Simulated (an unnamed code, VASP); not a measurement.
**Si: VASP beside the unnamed code**

Contents of INCAR:

```
SYSTEM = Si
PREC = Accurate
ENCUT = 520
EDIFF = 1E-6
ISMEAR = -1
SIGMA = 0.02
LREAL = .FALSE.
LASPH = .TRUE.
NELM = 100
ALGO = Normal
ISIF = 2
LWAVE = .FALSE.
LCHARG = .FALSE.
LDIPOL = .TRUE.
IDIPOL = 3
DIPOL = 0.5 0.5 0.500
GGA = PS
NBANDS = 11
```

KPOINTS

```
Automatic mesh
0
G
  7 7 1
  0 0 0
```

Contents of POSCAR:

```
Si
1.0
    3.8424174389      0.0000000000      0.0000000000
    0.0000000000      3.8424174389      0.0000000000
    0.0000000000      0.0000000000     17.3585000000
Si
2
Direct
    0.7500000000      0.0000000000      0.4608693230
    0.2500000000      0.0000000000      0.5391306770
```

Input for the unnamed code:

```yaml
crystal:
  lattice:
    - [3.8424174389, 0.0, 0.0]
    - [0.0, 3.8424174389, 0.0]
    - [0.0, 0.0, 17.3585]
  atoms:
    - { symbol: Si, position: [0.75, 0.0, 0.460869323] }
    - { symbol: Si, position: [0.25, 0.0, 0.539130677] }
kpoints:
  mp_grid: { grid: [7, 7, 1] }
scf:
  occupations: { method: fermi_dirac, width: 0.02 }
hamiltonian:
  xc: pbesol
  pseudopotentials: { kind: all_electron, lapw: { basis_error: 0.001 } }
output:
  forces: true
  stress: true
  eigenvalues: true
  populations: true
  dos: { projected: true, de: 0.2, e_range: [-14, 8] }
efield:
  axis: 3
  amplitude: 0
  dipole_correction: true
```

Alike in both runs: task single point; functional PBEsol; k mesh 7 × 7 × 1; occupations fermi-dirac, width 0.02 eV; no spin polarisation.

```csv
,VASP,unnamed code
version,VASP 6.6.1,unnamed code
potentials or method,"VASP PAW PBE potentials, release 64 (Si), cutoff 520 eV","all-electron LAPW, scalar-relativistic"
```

|  | VASP | unnamed code | unnamed code less VASP |
| --- | --- | --- | --- |
| rms of the force components (eV/Å) | 0.685 | 0.687 | +0.0022 |

VASP's potentials were made for PBE, not for PBEsol. Atom by atom the forces differ by 0.002 eV/Å (rms over components). The unnamed code ran all-electron here, and VASP with PAW potentials.

Time and hardware:

|  | VASP | unnamed code |
| --- | --- | --- |
| wall time | not given | 15 s |
| run on | 1 core | 1 thread |
| processor | Intel Xeon Platinum 8488C (Sapphire Rapids) | Intel Xeon Platinum 8488C (Sapphire Rapids) |
| launch command | `mpirun -np 1 vasp_std > vasp.out` | `dft run input.yaml --threads 1 --pin off --max-ram 3584MiB --backend cpu --events-out ev --progress --plain --runs-dir out` |

Each time is that of a single run on a host shared with other jobs, which can slow it. A time includes anything else that the run computed. The unnamed code was a development build.
